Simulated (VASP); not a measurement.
**BaTiO3: single point with PBE**

BaTiO3:

```
Ba Ti O
1.0
     3.98528    0.00000    0.00000
     0.00000    3.98528    0.00000
     0.00000    0.00000    4.20205
Ba Ti O
1 1 3
Direct
  0.00000 0.00000 0.98928
  0.50000 0.50000 0.47206
  0.50000 0.50000 0.04088
  0.50000 0.00000 0.52039
  0.00000 0.50000 0.52039
```

| Property | Result |
| --- | --- |
| Program | VASP 6.6.1 |
| Task | single point |
| Functional | PBE |
| Potentials or basis | VASP PAW PBE potentials, release 64 (Ba_sv, Ti_sv, O) |
| Cutoff | 600 eV |
| k mesh | 8 × 8 × 8 |
| Occupations | gaussian, width 0.05 eV |
| Spin | no spin polarisation |

| Property | Result |
| --- | --- |
| Pressure | 1.4 GPa |
| Largest force | 0.081 eV/Å |
| Band gap on the k mesh | 1.79 eV (least direct gap 2.36 eV) |

Forces on the atoms (eV/Å):
```
Ba   0.000  0.000  0.049
Ti   0.000  0.000  0.081
O    0.000  0.000 -0.079
O    0.000  0.000 -0.025
O    0.000  0.000 -0.025
```

Levels at points of the mesh, in eV from the valence-band top:
| k point | band 16 | band 17 | band 18 | band 19 | band 20 | band 21 | band 22 | band 23 | band 24 | band 25 |
| --- | --- | --- | --- | --- | --- | --- | --- | --- | --- | --- |
| (0.00, 0.00, 0.00) | -1.74 | -1.33 | -0.94 | -0.57 | -0.57 | 1.79 | 2.44 | 2.44 | 4.00 | 4.21 |
| (0.50, 0.00, 0.00) | -1.99 | -1.97 | -1.72 | -1.59 | -1.35 | 2.51 | 3.42 | 3.52 | 4.08 | 5.47 |
| (0.50, 0.50, 0.00) | -2.99 | -2.05 | -1.17 | -1.17 | -0.06 | 3.56 | 3.56 | 3.90 | 4.08 | 7.42 |
| (0.00, 0.00, 0.50) | -2.18 | -2.07 | -2.00 | -0.74 | -0.74 | 1.91 | 3.43 | 3.43 | 4.01 | 5.83 |
| (0.50, 0.00, 0.50) | -2.62 | -1.86 | -1.18 | -1.09 | -0.53 | 3.44 | 3.47 | 3.70 | 4.77 | 7.01 |
| (0.50, 0.50, 0.50) | -2.64 | -2.64 | -0.46 | -0.46 | 0.00 | 3.94 | 3.94 | 4.06 | 5.93 | 6.35 |

Run time: 4.5 min on 1 thread of Oxide Virtual Turin-like Processor (shared host), peak memory 0.27 GiB.

Caveat: spin-orbit coupling is left out, which moves the levels of the heavy elements. A k mesh can miss the band edges.
